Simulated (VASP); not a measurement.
# Pb in VASP: single point with PBE

Aim: the single point of Pb with PBE.

Everything below comes from runs of VASP 6.6.1. Logs are shortened: lines on timing, memory, paths and dates and some standing lists are left out, and cuts for length are marked.

**1. The cell of the first run**

The cell holds a sublattice, 3 atoms: a = 5.124 Å, b = 5.124 Å, c = 5.124 Å, α = 90.00°, β = 90.00°, γ = 90.00°.

**2. Single point, PBE**

Contents of INCAR:

```
PREC = Accurate
ENCUT = 400
EDIFF = 1E-6
ISMEAR = 0
SIGMA = 0.1
LREAL = False
LASPH = True
NELM = 120
ALGO = Normal
ISIF = 2
LWAVE = False
LCHARG = False
GGA = PE
NBANDS = 28
GGA_COMPAT = False
```

Contents of KPOINTS:

```
regular mesh
0
Gamma
  8 8 8
```

Contents of POSCAR:

```
Pb
1.0
    5.1237790800      0.0000000000      0.0000000000
    0.0000000000      5.1237790800      0.0000000000
    0.0000000000      0.0000000000      5.1237790800
Pb
3
Direct
    0.0000000000      0.5000000000      0.5000000000
    0.5000000000      0.0000000000      0.5000000000
    0.5000000000      0.5000000000      0.0000000000
```

Potentials or basis: VASP PAW PBE potentials, release 64 (Pb_d).

Started as:

```console
cat potpaw_PBE.64/Pb_d/POTCAR > POTCAR
mpirun -np 1 vasp_std > vasp.out
```

OUTCAR:

```text
PREC = Accurate
   ENCUT = 400
   EDIFF = 1E-6
   ISMEAR = 0
   LREAL = False
   LASPH = True
   NELM = 120
   ISIF = 2
   GGA = PE

 ion  position               nearest neighbor table
   1  0.000  0.500  0.500-   2 3.62   3 3.62   3 3.62   2 3.62   2 3.62   3 3.62   3 3.62   2 3.62

   2  0.500  0.000  0.500-   1 3.62   3 3.62   3 3.62   1 3.62   3 3.62   3 3.62   1 3.62   1 3.62

   3  0.500  0.500  0.000-   1 3.62   2 3.62   1 3.62   2 3.62   2 3.62   2 3.62   1 3.62   1 3.62

  LATTYP: Found a simple cubic cell.
 ALAT       =     5.1237790800

  Lattice vectors:

 A1 = (   5.1237790800,   0.0000000000,   0.0000000000)
 A2 = (   0.0000000000,   5.1237790800,   0.0000000000)
 A3 = (   0.0000000000,   0.0000000000,   5.1237790800)

Analysis of symmetry for initial positions (statically):
=====================================================================
 Subroutine PRICEL returns:
 Original cell was already a primitive cell.

 Routine SETGRP: Setting up the symmetry group for a
 simple cubic supercell.

 Subroutine GETGRP returns: Found 48 space group operations
 (whereof 48 operations were pure point group operations)
 out of a pool of 48 trial point group operations.

The static configuration has the point symmetry O_h .

Analysis of symmetry for dynamics (positions and initial velocities):
=====================================================================
 Subroutine PRICEL returns:
 Original cell was already a primitive cell.

 Routine SETGRP: Setting up the symmetry group for a
 simple cubic supercell.

 Subroutine GETGRP returns: Found 48 space group operations
 (whereof 48 operations were pure point group operations)
 out of a pool of 48 trial point group operations.

The dynamic configuration has the point symmetry O_h .

 Subroutine INISYM returns: Found 48 space group operations
 (whereof 48 operations are pure point group operations),
 and found     1 'primitive' translations

----------------------------------------------------------------------------------------

                                     Primitive cell

  volume of cell :     134.5151

  direct lattice vectors                    reciprocal lattice vectors
     5.123779080  0.000000000  0.000000000     0.195168446  0.000000000  0.000000000
     0.000000000  5.123779080  0.000000000     0.000000000  0.195168446  0.000000000
     0.000000000  0.000000000  5.123779080     0.000000000  0.000000000  0.195168446

  length of vectors
     5.123779080  5.123779080  5.123779080     0.195168446  0.195168446  0.195168446

  position of ions in fractional coordinates (direct lattice)
     0.000000000  0.500000000  0.500000000
     0.500000000  0.000000000  0.500000000
     0.500000000  0.500000000  0.000000000

  ion indices of the primitive-cell ions
   primitive index   ion index
                 1           1
                 2           2
                 3           3

----------------------------------------------------------------------------------------

 KPOINTS: regular mesh

Automatic generation of k-mesh.
 Grid dimensions read from file:
 generate k-points for:    8    8    8

 Generating k-lattice:

  Cartesian coordinates                     Fractional coordinates (reciprocal lattice)
     0.024396056  0.000000000  0.000000000     0.125000000  0.000000000  0.000000000
     0.000000000  0.024396056  0.000000000     0.000000000  0.125000000  0.000000000
     0.000000000  0.000000000  0.024396056     0.000000000  0.000000000  0.125000000

  Length of vectors
     0.024396056  0.024396056  0.024396056

  Shift w.r.t. Gamma in fractional coordinates (k-lattice)
     0.000000000  0.000000000  0.000000000

 Subroutine IBZKPT returns following result:
 ===========================================

 Found     35 irreducible k-points:

 Following reciprocal coordinates:
            Coordinates               Weight
  0.000000  0.000000  0.000000      1.000000
  0.125000  0.000000  0.000000      6.000000
  0.250000  0.000000  0.000000      6.000000
  0.375000  0.000000  0.000000      6.000000
  0.500000  0.000000  0.000000      3.000000
  0.125000  0.125000  0.000000     12.000000
[... 16 lines left out ...]
  0.375000  0.375000  0.125000     24.000000
  0.500000  0.375000  0.125000     24.000000
 [... further k-points ...]
   k-points           NKPTS =     35   k-points in BZ     NKDIM =     35   number of bands    NBANDS=     28
   number of dos      NEDOS =    301   number of ions     NIONS =      3
   total plane-waves  NPLWV =  46656
   dimension x,y,z NGX =    36 NGY =   36 NGZ =   36
   dimension x,y,z NGXF=    72 NGYF=   72 NGZF=   72
   ions per type =               3
   NGX,Y,Z   is equivalent  to a cutoff of  11.68, 11.68, 11.68 a.u.
   NGXF,Y,Z  is equivalent  to a cutoff of  23.36, 23.36, 23.36 a.u.
 SYSTEM =  unknown system
   PREC   = accura    normal or accurate (medium, high low for compatibility)
   ISTART =      0    job   : 0-new  1-cont  2-samecut
   ICHARG =      2    charge: 1-file 2-atom 10-const
   ISPIN  =      1    spin polarized calculation?
   LNONCOLLINEAR =      F non collinear calculations
   LSORBIT =      F    spin-orbit coupling
   LASPH  =      T    aspherical Exc in radial PAW
   ENCUT  =  400.0 eV  29.40 Ry    5.42 a.u.   8.36  8.36  8.36*2*pi/ulx,y,z
   NELM   =    120;   NELMIN=  2; NELMDL= -5     # of ELM steps
   EDIFF  = 0.1E-05   stopping-criterion for ELM
   LREAL  =      F    real-space projection
   EDIFFG = 0.1E-04   stopping-criterion for IOM
   NSW    =      0    number of steps for IOM
   IBRION =     -1    ionic relax: 0-MD 1-quasi-New 2-CG
   NFREE  =      0    steps in history (QN), initial steepest desc. (CG)
   ISIF   =      2    stress and relaxation
   ISYM   =      2    0-nonsym 1-usesym 2-fastsym
   POTIM  = 0.5000    time-step for ionic-motion
   TEBEG  =    0.0;   TEEND  =   0.0 temperature during run
   PSTRESS=    0.0 pullay stress
   NELECT =      42.0000    total number of electrons
   NUPDOWN=      -1.0000    fix difference up-down
   EMIN   =  10.00;   EMAX   =-10.00  energy-range for DOS
   EFERMI =   0.00;   METHOD = LEGACY
   ISMEAR =     0;   SIGMA  =   0.10  broadening in eV -4-tet -1-fermi 0-gaus
   EFERMI_NEDOS =   21; number of points for ismear=-14 and -15
   IALGO  =     38    algorithm
   IMIX   =      4    mixing-type and parameters
     AMIX     =   0.40;   BMIX     =  1.00
     AMIX_MAG =   1.60;   BMIX_MAG =  1.00
  volume/ion in A,a.u.               =      44.84       302.58
  Fermi-wavevector in a.u.,A,eV,Ry     =   1.110625  2.098777 16.782628  1.233488
  Thomas-Fermi vector in A             =   2.247179
   LORBIT       =      0    0 simple, 1 ext, 2 COOP (PROOUT), +10 PAW based schemes
   GGA     = PE    functional components
   LHFCALC =     F    Hartree Fock is set to
   AEXX    =    0.0000 exact exchange contribution
   IVDW    =     0    specifies the selected vdW correction
   LEPSILON=     F    determine dielectric tensor
   LRPA    =     F    only Hartree local field effects (RPA)
 non-spin polarized calculation
 Gauss-broadening in eV      SIGMA  =   0.10
  energy-cutoff  :      400.00
  volume of cell :      134.52
 maximum number of plane-waves:      2469
 NGX is ok and might be reduce to    36
   NGX = 17   NGY = 17   NGZ = 17

 number of electron      42.0000033 magnetization

 Free energy of the ion-electron system (eV)
  ---------------------------------------------------
  ext. energy  EPLUGINS =         0.00000000
  ---------------------------------------------------
  free energy    TOTEN  =        -9.82593213 eV

  energy without entropy =       -9.80566426  energy(sigma->0) =       -9.81579819

 E-fermi :   3.4166     XC(G=0):  -8.2655

 val. band max:        3.4141291369   @ k =   0.5000   0.2500   0.2500
 cond. band min:       3.4228408278   @ k =   0.3750   0.1250   0.0000
 fundamental gap:      0.0087116908
 Fermi energy:         3.4165774038

 k-point     1 :       0.0000    0.0000    0.0000
  band No.  band energies     occupation
      1     -13.4998      2.00000
      2     -13.4998      2.00000
      3     -13.4998      2.00000
      4     -13.4656      2.00000
      5     -13.4199      2.00000
      6     -13.4199      2.00000
[... 20 lines left out ...]
     27       8.0209      0.00000
     28       8.0209      0.00000

 k-point     2 :       0.1250    0.0000    0.0000
  band No.  band energies     occupation
      1     -13.4984      2.00000
      2     -13.4898      2.00000
      3     -13.4898      2.00000
      4     -13.4592      2.00000
      5     -13.4190      2.00000
      6     -13.4142      2.00000
[... 20 lines left out ...]
     27       7.8067      0.00000
     28       7.8067      0.00000

 k-point     3 :       0.2500    0.0000    0.0000
  band No.  band energies     occupation
      1     -13.4949      2.00000
      2     -13.4613      2.00000
      3     -13.4613      2.00000
      4     -13.4417      2.00000
      5     -13.4168      2.00000
      6     -13.3984      2.00000
[... 20 lines left out ...]
     27       7.5938      0.00000
     28       7.5938      0.00000

 k-point     4 :       0.3750    0.0000    0.0000
  band No.  band energies     occupation
      1     -13.4912      2.00000
      2     -13.4212      2.00000
      3     -13.4190      2.00000
      4     -13.4190      2.00000
      5     -13.4122      2.00000
      6     -13.3775      2.00000
[... 20 lines left out ...]
     27       7.5678      0.00000
     28       8.5240      0.00000

 k-point     5 :       0.5000    0.0000    0.0000
  band No.  band energies     occupation
      1     -13.4896      2.00000
      2     -13.4167      2.00000
      3     -13.4021      2.00000
      4     -13.3822      2.00000
      5     -13.3822      2.00000
      6     -13.3648      2.00000
[... 20 lines left out ...]
     27       7.5832      0.00000
     28       9.4141      0.00000

 k-point     6 :       0.1250    0.1250    0.0000
  band No.  band energies     occupation
      1     -13.4911      2.00000
      2     -13.4857      2.00000
      3     -13.4825      2.00000
      4     -13.4522      2.00000
      5     -13.4159      2.00000
      6     -13.4101      2.00000
[... 463 lines left out ...]
      5     -13.3883      2.00000
      6     -13.3750      2.00000
[... 20 lines left out ...]
     27       7.9289      0.00000
     28       8.9845      0.00000

 k-point    22 :       0.5000    0.2500    0.1250
  band No.  band energies     occupation
      1     -13.4536      2.00000
      2     -13.4243      2.00000
      3     -13.4144      2.00000
      4     -13.3938      2.00000
      5     -13.3815      2.00000
      6     -13.3756      2.00000
[... 20 lines left out ...]
     27       7.6477      0.00000
     28       8.9463      0.00000

 k-point    23 :       0.3750    0.3750    0.1250
  band No.  band energies     occupation
      1     -13.4399      2.00000
      2     -13.4315      2.00000
      3     -13.4203      2.00000
      4     -13.4033      2.00000
      5     -13.3880      2.00000
      6     -13.3665      2.00000
[... 20 lines left out ...]
     27       8.5598      0.00000
     28       8.5846      0.00000

 k-point    24 :       0.5000    0.3750    0.1250
  band No.  band energies     occupation
      1     -13.4307      2.00000
      2     -13.4285      2.00000
      3     -13.4244      2.00000
      4     -13.3938      2.00000
      5     -13.3844      2.00000
      6     -13.3778      2.00000
[... 20 lines left out ...]
     27       8.4014      0.00000
     28       8.4662      0.00000

 [... further k-points ...]
[... 5 lines left out ...]
  --------------------------------------------------------------------------------------
  -------------------------------------------------------------------------------------
  Total       -3.6986419     -3.6986419     -3.6986419      0.0000000      0.0000000     -0.0000000
  in kB      -44.0536281    -44.0536281    -44.0536281      0.0000000      0.0000000     -0.0000000
  external PRESSURE =     -44.0536281 kB  Pullay stress =       0.0000000 kB

 VOLUME and BASIS-vectors are now :
 -----------------------------------------------------------------------------
  energy-cutoff  :      400.00
  volume of cell :      134.52
      direct lattice vectors                 reciprocal lattice vectors
     5.123779080  0.000000000  0.000000000     0.195168446  0.000000000  0.000000000
     0.000000000  5.123779080  0.000000000     0.000000000  0.195168446  0.000000000
     0.000000000  0.000000000  5.123779080     0.000000000  0.000000000  0.195168446

 POSITION                                       TOTAL-FORCE (eV/Angst)
 -----------------------------------------------------------------------------------
      0.00000      2.56189      2.56189         0.000000      0.000000      0.000000
      2.56189      0.00000      2.56189         0.000000      0.000000      0.000000
      2.56189      2.56189      0.00000         0.000000      0.000000      0.000000
 -----------------------------------------------------------------------------------
    total drift:                                0.000000      0.000000      0.000000

  FREE ENERGIE OF THE ION-ELECTRON SYSTEM (eV)
  ---------------------------------------------------
  free  energy   TOTEN  =        -9.8259321325 eV

  energy  without entropy=       -9.8056642562  energy(sigma->0) =       -9.81579819
```

Wall time 42 s (1 thread of Intel Xeon Platinum 8259CL at 2.50GHz (Skylake/Cascade Lake), shared host); peak memory 0.23 GiB.

What came out:

```yaml
Free_energy: -9.8259 eV
Pressure: -4.4 GPa
Band_gap_on_the_k_mesh: zero (bands 21 and 22 overlap by 2.67 eV)
```

Caveat: spin-orbit coupling is left out, which moves the levels of the heavy elements.
